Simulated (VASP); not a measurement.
Write the native input for VASP 6.6.1 that does the following.

| Property | Result |
| --- | --- |
| Task | single point |
| Functional | PBE |
| Potentials or basis | VASP PAW PBE potentials, release 64 (La, Be) |
| Cutoff | 600 eV |
| k mesh | 7 × 7 × 7 |
| Occupations | gaussian, width 0.2 eV |
| Spin | no spin polarisation |
| Dipole correction | no |
| Further INCAR settings | ALGO = Normal; EDIFF = 1e-06; NBANDS = 14 |

The structure of LaBe2 lies in POSCAR:

```
LaBe2
1.0
   -1.9828975503      1.9828975503      3.9370656369
    1.9828975503     -1.9828975503      3.9370656369
    1.9828975503      1.9828975503     -3.9370656369
La Be
1 2
Direct
    0.0000000000      0.0000000000      0.0000000000
    0.6414916827      0.6414916827      0.0000000000
    0.3585083173      0.3585083173      0.0000000000
```

The cell was generated, and may not be a known phase.

The input as run:

INCAR

```
PREC     = Accurate       # precision mode
ENCUT    = 600            # plane-wave cutoff, eV
EDIFF    = 1E-6           # SCF threshold, eV
ISMEAR   = 0              # smearing method
SIGMA    = 0.2            # smearing width, eV
LREAL    = False          # projectors in reciprocal space
LASPH    = True           # aspherical terms in the spheres
NELM     = 200            # most SCF steps
ALGO     = Normal         # electronic algorithm
ISIF     = 2              # what is computed and relaxed
LWAVE    = False          # write WAVECAR
LCHARG   = False          # write CHGCAR
GGA      = PE             # functional
NBANDS   = 14             # bands
GGA_COMPAT= False        
LMAXMIX  = 6              # l up to which the mixer works
```

KPOINTS

```
regular mesh
0
Gamma
  7 7 7
```

Potentials or basis: VASP PAW PBE potentials, release 64 (La, Be).

Command:

```bash
$ cat potpaw_PBE.64/La/POTCAR potpaw_PBE.64/Be/POTCAR > POTCAR
$ mpirun -np 1 vasp_std > vasp.out
```

It gave:

```yaml
Pressure: -0.1 GPa
Largest_force: 0.035 eV/Å
Band_gap_on_the_k_mesh: zero (an odd number of electrons rules out a gap without spin polarisation)
```

Caveat: spin-orbit coupling is left out, which moves the levels of the heavy elements.

Wall time 36 s on 1 thread of Intel Xeon 8481C, with other jobs on the host, peak memory 0.28 GiB.
